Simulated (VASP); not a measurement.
# In (P6_3/mmc) in VASP: a series of runs

Runs on In. Level: r2SCAN. Tasks: single point.

Program: VASP 6.6.1. These are calculated values, not measurements. Logs are shortened: lines on timing, memory, paths and dates and some standing lists are left out, and cuts for length are marked.

### 1 The cell of the first run

It takes space group P6_3/mmc (No. 194, hexagonal). The conventional cell has a = 3.153 Å, b = 3.153 Å, c = 5.597 Å, α = 90.00°, β = 90.00°, γ = 120.00°. Within 4.1 Å of In (site symmetry -6m2) lie 12 In at 3.15 to 3.34 Å.

This isn't the form of In at room conditions, which is tetragonal.

### 2 Single point, r2SCAN

File POSCAR:

```
In
1.0
    3.1525528967      0.0000000000      0.0000000000
   -1.5762764484      2.7301908953      0.0000000000
    0.0000000000      0.0000000000      5.5970088981
In
2
Direct
    0.3333333333      0.6666666667      0.2500000000
    0.6666666667      0.3333333333      0.7500000000
```

File INCAR.step1:

```
PREC = Accurate
ENCUT = 550
ISMEAR = 1
SIGMA = 0.1
LREAL = False
LASPH = True
NELM = 120
NBANDS = 20
GGA = PE
ALGO = Normal
EDIFF = 1E-5
LWAVE = True
LCHARG = False
GGA_COMPAT = False
```

File INCAR.step2:

```
PREC = Accurate
ENCUT = 550
EDIFF = 1E-6
ISMEAR = 1
SIGMA = 0.1
LREAL = False
LASPH = True
NELM = 120
ALGO = Normal
ISIF = 2
LWAVE = False
LCHARG = True
METAGGA = R2SCAN
LMIXTAU = True
LELF = True
LVHAR = True
NBANDS = 20
ISTART = 1
GGA_COMPAT = False
```

File KPOINTS:

```
Automatic mesh
0
Gamma
  8 8 4
```

Potentials or basis: VASP PAW PBE potentials, release 64 (In_d).

Started as:

```console
$ cat potpaw_PBE.64/In_d/POTCAR > POTCAR
$ cp INCAR.step1 INCAR
$ mpirun -np 1 vasp_std > vasp.out
$ cp INCAR.step2 INCAR
$ mpirun -np 1 vasp_std > vasp.out
```

OUTCAR:

```text
PREC = Accurate
   ENCUT = 550
   EDIFF = 1E-6
   ISMEAR = 1
   LREAL = False
   LASPH = True
   NELM = 120
   ISIF = 2
   METAGGA = R2SCAN
   ISTART = 1

 ion  position               nearest neighbor table
   1  0.333  0.667  0.250-   2 3.34   2 3.34   2 3.34   2 3.34   2 3.34   2 3.34
   2  0.667  0.333  0.750-   1 3.34   1 3.34   1 3.34   1 3.34   1 3.34   1 3.34

  LATTYP: Found a hexagonal cell.
 ALAT       =     3.1525528967
 C/A-ratio  =     1.7753893690

  Lattice vectors:

 A1 = (   3.1525528967,   0.0000000000,   0.0000000000)
 A2 = (  -1.5762764484,   2.7301908953,   0.0000000000)
 A3 = (   0.0000000000,   0.0000000000,   5.5970088981)

Analysis of symmetry for initial positions (statically):
=====================================================================
 Subroutine PRICEL returns:
 Original cell was already a primitive cell.

 Routine SETGRP: Setting up the symmetry group for a
 hexagonal supercell.

 Subroutine GETGRP returns: Found 24 space group operations
 (whereof 12 operations were pure point group operations)
 out of a pool of 24 trial point group operations.

The static configuration has the point symmetry D_3d.
 The point group associated with its full space group is D_6h.

Analysis of symmetry for dynamics (positions and initial velocities):
=====================================================================
 Subroutine PRICEL returns:
 Original cell was already a primitive cell.

 Routine SETGRP: Setting up the symmetry group for a
 hexagonal supercell.

 Subroutine GETGRP returns: Found 24 space group operations
 (whereof 12 operations were pure point group operations)
 out of a pool of 24 trial point group operations.

The dynamic configuration has the point symmetry D_3d.
 The point group associated with its full space group is D_6h.

 Subroutine INISYM returns: Found 24 space group operations
 (whereof 12 operations are pure point group operations),
 and found     1 'primitive' translations

----------------------------------------------------------------------------------------

                                     Primitive cell

  volume of cell :      48.1739

  direct lattice vectors                    reciprocal lattice vectors
     3.152552897  0.000000000  0.000000000     0.317203242  0.183137377  0.000000000
    -1.576276448  2.730190895  0.000000000     0.000000000  0.366274755  0.000000000
     0.000000000  0.000000000  5.597008898     0.000000000  0.000000000  0.178666859

  length of vectors
     3.152552897  3.152552897  5.597008898     0.366274755  0.366274755  0.178666859

  position of ions in fractional coordinates (direct lattice)
     0.333333333  0.666666667  0.250000000
     0.666666667  0.333333333  0.750000000

  ion indices of the primitive-cell ions
   primitive index   ion index
                 1           1
                 2           2

----------------------------------------------------------------------------------------

 KPOINTS: Automatic mesh

Automatic generation of k-mesh.
 Grid dimensions read from file:
 generate k-points for:    8    8    4

 Generating k-lattice:

  Cartesian coordinates                     Fractional coordinates (reciprocal lattice)
     0.039650405  0.022892172  0.000000000     0.125000000  0.000000000  0.000000000
     0.000000000  0.045784344  0.000000000     0.000000000  0.125000000  0.000000000
     0.000000000  0.000000000  0.044666715     0.000000000  0.000000000  0.250000000

  Length of vectors
     0.045784344  0.045784344  0.044666715

  Shift w.r.t. Gamma in fractional coordinates (k-lattice)
     0.000000000  0.000000000  0.000000000

 Subroutine IBZKPT returns following result:
 ===========================================

 Found     30 irreducible k-points:

 Following reciprocal coordinates:
            Coordinates               Weight
  0.000000  0.000000  0.000000      1.000000
  0.125000  0.000000  0.000000      6.000000
  0.250000  0.000000  0.000000      6.000000
  0.375000  0.000000  0.000000      6.000000
  0.500000  0.000000  0.000000      3.000000
  0.125000  0.125000  0.000000      6.000000
[... 16 lines left out ...]
  0.250000  0.000000  0.500000      6.000000
  0.375000  0.000000  0.500000      6.000000
 [... further k-points ...]
   k-points           NKPTS =     30   k-points in BZ     NKDIM =     30   number of bands    NBANDS=     20
   number of dos      NEDOS =    301   number of ions     NIONS =      2
   total plane-waves  NPLWV =  27648
   dimension x,y,z NGX =    24 NGY =   24 NGZ =   48
   dimension x,y,z NGXF=    48 NGYF=   48 NGZF=   96
   ions per type =               2
   NGX,Y,Z   is equivalent  to a cutoff of  12.66, 12.66, 14.26 a.u.
   NGXF,Y,Z  is equivalent  to a cutoff of  25.31, 25.31, 28.51 a.u.
 SYSTEM =  unknown system
   PREC   = accura    normal or accurate (medium, high low for compatibility)
   ISTART =      1    job   : 0-new  1-cont  2-samecut
   ICHARG =      0    charge: 1-file 2-atom 10-const
   ISPIN  =      1    spin polarized calculation?
   LNONCOLLINEAR =      F non collinear calculations
   LSORBIT =      F    spin-orbit coupling
   LASPH  =      T    aspherical Exc in radial PAW
   ENCUT  =  550.0 eV  40.42 Ry    6.36 a.u.   6.03  6.03 10.70*2*pi/ulx,y,z
   NELM   =    120;   NELMIN=  2; NELMDL=  0     # of ELM steps
   EDIFF  = 0.1E-05   stopping-criterion for ELM
   LREAL  =      F    real-space projection
   EDIFFG = 0.1E-04   stopping-criterion for IOM
   NSW    =      0    number of steps for IOM
   IBRION =     -1    ionic relax: 0-MD 1-quasi-New 2-CG
   NFREE  =      0    steps in history (QN), initial steepest desc. (CG)
   ISIF   =      2    stress and relaxation
   ISYM   =      2    0-nonsym 1-usesym 2-fastsym
   POTIM  = 0.5000    time-step for ionic-motion
   TEBEG  =    0.0;   TEEND  =   0.0 temperature during run
   PSTRESS=    0.0 pullay stress
   NELECT =      26.0000    total number of electrons
   NUPDOWN=      -1.0000    fix difference up-down
   EMIN   =  10.00;   EMAX   =-10.00  energy-range for DOS
   EFERMI =   0.00;   METHOD = LEGACY
   ISMEAR =     1;   SIGMA  =   0.10  broadening in eV -4-tet -1-fermi 0-gaus
   EFERMI_NEDOS =   21; number of points for ismear=-14 and -15
   IALGO  =     38    algorithm
   IMIX   =      4    mixing-type and parameters
     AMIX     =   0.40;   BMIX     =  1.00
     AMIX_MAG =   1.60;   BMIX_MAG =  1.00
  volume/ion in A,a.u.               =      24.09       162.55
  Fermi-wavevector in a.u.,A,eV,Ry     =   1.332894  2.518804 24.172183  1.776605
  Thomas-Fermi vector in A             =   2.461794
   LORBIT       =      0    0 simple, 1 ext, 2 COOP (PROOUT), +10 PAW based schemes
   METAGGA = R2SCAN    functional components
   LHFCALC =     F    Hartree Fock is set to
   AEXX    =    0.0000 exact exchange contribution
   IVDW    =     0    specifies the selected vdW correction
   LEPSILON=     F    determine dielectric tensor
   LRPA    =     F    only Hartree local field effects (RPA)
 non-spin polarized calculation
 Methfessel and Paxton  Order N= 1 SIGMA  =   0.10
  energy-cutoff  :      550.00
  volume of cell :       48.17
 maximum number of plane-waves:      1433
   NGX = 13   NGY = 13   NGZ = 21

 number of electron      25.9999996 magnetization

 Free energy of the ion-electron system (eV)
  ---------------------------------------------------
  ext. energy  EPLUGINS =         0.00000000
  ---------------------------------------------------
  free energy    TOTEN  =       -44.99548746 eV

  energy without entropy =      -44.99551797  energy(sigma->0) =      -44.99549763

 E-fermi :   8.5392     XC(G=0): -11.5274

 val. band max:        8.5084855306   @ k =   0.3750   0.0000   0.5000
 cond. band min:       8.5780177632   @ k =   0.5000   0.0000   0.0000
 fundamental gap:      0.0695322326
 Fermi energy:         8.5391585863

 k-point     1 :       0.0000    0.0000    0.0000
  band No.  band energies     occupation
      1      -7.0162      2.00000
      2      -6.9662      2.00000
      3      -6.8585      2.00000
      4      -6.8585      2.00000
      5      -6.8305      2.00000
      6      -6.8305      2.00000
[... 12 lines left out ...]
     19      21.0329      0.00000
     20      21.6636      0.00000

 k-point     2 :       0.1250    0.0000    0.0000
  band No.  band energies     occupation
      1      -6.9888      2.00000
      2      -6.9346      2.00000
      3      -6.8632      2.00000
      4      -6.8256      2.00000
      5      -6.7907      2.00000
      6      -6.7654      2.00000
[... 12 lines left out ...]
     19      21.4624      0.00000
     20      21.6250      0.00000

 k-point     3 :       0.2500    0.0000    0.0000
  band No.  band energies     occupation
      1      -7.0560      2.00000
      2      -6.9227      2.00000
      3      -6.8146      2.00000
      4      -6.8142      2.00000
      5      -6.7231      2.00000
      6      -6.6909      2.00000
[... 12 lines left out ...]
     19      19.9477      0.00000
     20      20.1985      0.00000

 k-point     4 :       0.3750    0.0000    0.0000
  band No.  band energies     occupation
      1      -7.1446      2.00000
      2      -6.9922      2.00000
      3      -6.9436      2.00000
      4      -6.7666      2.00000
      5      -6.7286      2.00000
      6      -6.7017      2.00000
[... 12 lines left out ...]
     19      18.5431      0.00000
     20      20.4449      0.00000

 k-point     5 :       0.5000    0.0000    0.0000
  band No.  band energies     occupation
      1      -7.1817      2.00000
      2      -7.0226      2.00000
      3      -6.9973      2.00000
      4      -6.7837      2.00000
      5      -6.7599      2.00000
      6      -6.6573      2.00000
[... 12 lines left out ...]
     19      18.0390      0.00000
     20      20.1031      0.00000

 k-point     6 :       0.1250    0.1250    0.0000
  band No.  band energies     occupation
      1      -6.9471      2.00000
      2      -6.9468      2.00000
      3      -6.8315      2.00000
      4      -6.8237      2.00000
      5      -6.7498      2.00000
      6      -6.7475      2.00000
[... 12 lines left out ...]
     19      20.1418      0.00000
     20      20.2940      0.00000

 k-point     7 :       0.2500    0.1250    0.0000
  band No.  band energies     occupation
      1      -7.0333      2.00000
      2      -6.9097      2.00000
      3      -6.8839      2.00000
      4      -6.7909      2.00000
      5      -6.7864      2.00000
      6      -6.6729      2.00000
[... 12 lines left out ...]
     19      18.4602      0.00000
     20      20.9352      0.00000
[... 277 lines left out ...]
 k-point    20 :       0.3750    0.2500    0.2500
  band No.  band energies     occupation
      1      -6.9519      2.00000
      2      -6.9137      2.00000
      3      -6.8535      2.00000
      4      -6.8148      2.00000
      5      -6.7814      2.00000
      6      -6.6106      2.00000
[... 12 lines left out ...]
     19      16.8356      0.00000
     20      21.8104      0.00000

 k-point    21 :       0.0000    0.0000    0.5000
  band No.  band energies     occupation
      1      -6.9812      2.00000
      2      -6.9812      2.00000
      3      -6.8599      2.00000
      4      -6.8599      2.00000
      5      -6.8599      2.00000
      6      -6.8599      2.00000
[... 12 lines left out ...]
     19      21.1229      0.00000
     20      21.1229      0.00000

 k-point    22 :       0.1250    0.0000    0.5000
  band No.  band energies     occupation
      1      -6.9554      2.00000
      2      -6.9554      2.00000
      3      -6.8687      2.00000
      4      -6.8687      2.00000
      5      -6.7965      2.00000
      6      -6.7965      2.00000
[... 12 lines left out ...]
     19      20.2570      0.00000
     20      20.2570      0.00000

 k-point    23 :       0.2500    0.0000    0.5000
  band No.  band energies     occupation
      1      -6.9988      2.00000
      2      -6.9988      2.00000
      3      -6.8600      2.00000
      4      -6.8600      2.00000
      5      -6.6604      2.00000
      6      -6.6604      2.00000
[... 12 lines left out ...]
     19      19.2703      0.00000
     20      19.2703      0.00000

 k-point    24 :       0.3750    0.0000    0.5000
  band No.  band energies     occupation
      1      -7.0673      2.00000
      2      -7.0673      2.00000
      3      -6.9371      2.00000
      4      -6.9371      2.00000
      5      -6.6312      2.00000
      6      -6.6312      2.00000
[... 12 lines left out ...]
     19      18.6002      0.00000
     20      18.6002      0.00000

 [... further k-points ...]

------------------------ aborting loop because EDIFF is reached ----------------------------------------

  FORCE on cell =-STRESS in cart. coord.  units (eV):
  Direction    XX          YY          ZZ          XY          YZ          ZX
  --------------------------------------------------------------------------------------
  -------------------------------------------------------------------------------------
  Total        1.5342454      1.5342454      1.4908392     -0.0000000     -0.0000000      0.0000000
  in kB       51.0262914     51.0262914     49.5826799     -0.0000000     -0.0000000      0.0000000
  external PRESSURE =      50.5450876 kB  Pullay stress =       0.0000000 kB

 VOLUME and BASIS-vectors are now :
 -----------------------------------------------------------------------------
  energy-cutoff  :      550.00
  volume of cell :       48.17
      direct lattice vectors                 reciprocal lattice vectors
     3.152552897  0.000000000  0.000000000     0.317203242  0.183137377  0.000000000
    -1.576276448  2.730190895  0.000000000     0.000000000  0.366274755  0.000000000
     0.000000000  0.000000000  5.597008898     0.000000000  0.000000000  0.178666859

 POSITION                                       TOTAL-FORCE (eV/Angst)
 -----------------------------------------------------------------------------------
     -0.00000      1.82013      1.39925        -0.000000      0.000000     -0.000000
      1.57628      0.91006      4.19776         0.000000     -0.000000      0.000000
 -----------------------------------------------------------------------------------
    total drift:                               -0.000000      0.000000      0.000000

  FREE ENERGIE OF THE ION-ELECTRON SYSTEM (eV)
  ---------------------------------------------------
  free  energy   TOTEN  =       -44.9954874579 eV

  energy  without entropy=      -44.9955179657  energy(sigma->0) =      -44.99549763
```

Wall time 2.1 min (1 thread of Intel Xeon 8481C, shared host); peak memory 0.18 GiB.

What came out:

- Free energy: -44.9955 eV
- Pressure: 5.1 GPa
- Band gap on the k mesh: zero (bands 13 and 14 overlap by 6.24 eV)

Levels at points of the mesh, in eV from the Fermi level:
```csv
k point,band 9,band 10,band 11,band 12,band 13,band 14,band 15,band 16,band 17,band 18
"(0.00, 0.00, 0.00)",-15.02,-15.02,-10.74,-5.60,-4.33,9.58,10.66,10.66,12.21,12.49
"(0.50, 0.00, 0.00)",-14.92,-14.90,-4.93,-4.52,-0.29,0.04,0.81,3.04,5.25,9.08
"(0.00, 0.00, 0.50)",-15.09,-15.09,-9.33,-9.33,2.06,2.06,11.69,11.69,11.69,11.69
"(0.50, 0.00, 0.50)",-14.91,-14.91,-3.66,-3.66,-3.06,-3.06,6.12,6.12,6.79,6.79
```

Caveat: the cell stands under pressure; the PAW data sets were made with another functional, which shifts forces and pressure a little; spin-orbit coupling is left out, which moves the levels of the heavy elements.

(Continued in part 2 of 2.)

The gap in the log of VASP goes by the Fermi energy; the results here count the filled bands.